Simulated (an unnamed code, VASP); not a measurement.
## Hf3S5 in VASP and in the unnamed code

The input INCAR:

```
SYSTEM = Hf3S5
ALGO = Normal
EDIFF = 1E-6
EDIFFG = -0.08
ENCUT = 600
GGA = PE
IBRION = 2
ISIF = 3
ISMEAR = 0
LASPH = .True.
LCHARG = .False.
LREAL = .False.
LWAVE = .False.
NELM = 80
NSW = 36
PREC = Accurate
SIGMA = 0.2
```

The input KPOINTS:

```
k-points
0
Gamma
  4 4 2
  0 0 0
```

The input POSCAR:

```
Hf3S5
1.0
    4.4292337800      0.0000000000      0.0000000000
    0.0000000000      4.5574495400      0.0000000000
    0.0000000000      0.0000000000      9.1778145100
Hf S
3 5
Direct
    0.0000000000      0.5000000000      0.7650652400
    0.0000000000      0.5000000000      0.2349347600
    0.5000000000      0.5000000000      0.5000000000
    0.0000000000      0.0000000000      0.5000000000
    0.0000000000      0.0000000000      0.0000000000
    0.5000000000      0.5000000000      0.0000000000
    0.5000000000      0.0000000000      0.7422336900
    0.5000000000      0.0000000000      0.2577663100
```

Input for the unnamed code:

```yaml
crystal:
  lattice:
    - [4.42923378, 0.0, 0.0]
    - [0.0, 4.55744954, 0.0]
    - [0.0, 0.0, 9.17781451]
  atoms:
    - { symbol: Hf, position: [0.0, 0.5, 0.76506524] }
    - { symbol: Hf, position: [0.0, 0.5, 0.23493476] }
    - { symbol: Hf, position: [0.5, 0.5, 0.5] }
    - { symbol: S, position: [0.0, 0.0, 0.5] }
    - { symbol: S, position: [0.0, 0.0, 0.0] }
    - { symbol: S, position: [0.5, 0.5, 0.0] }
    - { symbol: S, position: [0.5, 0.0, 0.74223369] }
    - { symbol: S, position: [0.5, 0.0, 0.25776631] }
basis:
  ecutwfc: 420
kpoints:
  mp_grid: { grid: [4, 4, 2] }
hamiltonian:
  xc: pbe
scf:
  occupations: { method: gaussian, width: 0.2 }
  lower_state_search: "off"
output:
  forces: true
  stress: true
  eigenvalues: true
relax:
  adjacent_minimum: "off"
  f_tol: 0.08
  max_steps: 16
  cell: { stress_tol: 0.8 }
```

Change from the starting cell: species swapped into the Ti3Al5 type (Pmmm, No. 47).

Alike in both runs: task relaxation of cell and atoms; functional PBE; k mesh 4 × 4 × 2; occupations gaussian, width 0.2 eV; no spin polarisation.

```csv
,VASP,unnamed code
version,VASP 6.6.1,unnamed code
potentials or method,"VASP PAW PBE potentials, release 64 (Hf_pv, S), cutoff 600 eV","scalar-relativistic, plane waves, PAW"
valence electrons in the cell,60,108
```

The unnamed code gave:

* gap on the k mesh at the Fermi level, each at its own relaxed structure (eV): none
* relaxed volume (Å³/atom): 16.88
* relaxed length of the cell vector where the two differ most in proportion (Å): 3.332

**Question.** Estimate VASP's values.

**Answer.** gap on the k mesh at the Fermi level, each at its own relaxed structure (eV): none; relaxed volume (Å³/atom): 16.71; relaxed length of the cell vector where the two differ most in proportion (Å): 3.318.

A gap of «none» marks a metal or a gap that the smearing closes. VASP's potentials hold 60 valence electrons a cell and the unnamed code's 108, so a difference there can come from the potentials and not from the codes.

Spin-orbit coupling is off throughout. Noted on VASP's run: the volume moved by over 15 %.

Run times:

|  | VASP | unnamed code |
| --- | --- | --- |
| wall time | not given | 216 s |
| run on | 1 core | 1 thread |
| processor | Intel Xeon Platinum 8259CL (Skylake/Cascade Lake) | Arm Neoverse V2 |
| launch command | `mpirun -np 1 vasp_std > vasp.out` | `dft run input.yaml --threads 1 --pin off --max-ram 2560MiB --backend cpu --events-out ev --progress --plain --runs-dir out` |

Each time is that of a single run on a shared host, so it is rough. The unnamed code's time covers its whole relaxation, of 10 steps. The unnamed code was a development build.
